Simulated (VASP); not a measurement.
**Ti: single point with LDA**

Crystal: Ti.

```
CELL_PARAMETERS angstrom
3.35079 -3.36227 0.00000
3.35079 3.36227 0.00000
0.00000 0.00000 3.10213
ATOMIC_POSITIONS crystal
Ti 0.50000 0.50000 0.50000
```

| Quantity | Value |
| --- | --- |
| Program | VASP 6.6.1 |
| Task | single point |
| Functional | LDA |
| Potentials or basis | VASP PAW LDA potentials, release 64 (Ti_sv) |
| Cutoff | 500 eV |
| k mesh | 4 × 4 × 6 |
| Occupations | methfessel-paxton, width 0.1 eV |
| Spin | no spin polarisation |
| Dipole correction | no |
| Further INCAR settings | ALGO = Normal; EDIFF = 1e-06; NBANDS = 12 |

| Quantity | Value |
| --- | --- |
| Pressure | -6.7 GPa |
| Band gap on the k mesh | zero (band 6 reaches -0.32 eV, above the bottom of band 7 at -0.69 eV) |

Stress tensor (GPa, compression positive):
```
 -4.47   0.00   0.00
  0.00  -4.49   0.00
  0.00   0.00 -11.26
```

Levels at points of the mesh, in eV from the Fermi level:
| k point | band 4 | band 5 | band 6 | band 7 | band 8 | band 9 |
| --- | --- | --- | --- | --- | --- | --- |
| (0.00, 0.00, 0.00) | -33.19 | -2.78 | -0.41 | -0.19 | 0.32 | 1.36 |
| (0.50, 0.00, 0.00) | -33.19 | -2.05 | -0.25 | 0.13 | 0.17 | 0.55 |
| (0.50, 0.50, 0.00) | -33.19 | -1.51 | -0.19 | 0.43 | 0.88 | 1.02 |
| (0.00, 0.00, 0.50) | -33.38 | -0.08 | -0.08 | 0.28 | 0.30 | 0.57 |
| (0.50, 0.00, 0.50) | -33.38 | -0.39 | -0.05 | 0.33 | 0.49 | 1.06 |
| (0.50, 0.50, 0.50) | -33.38 | -0.33 | -0.33 | 0.36 | 0.65 | 1.38 |

Wall time 10 s on 1 thread of Intel Xeon 6975P-C, on a shared host, peak memory 0.16 GiB.
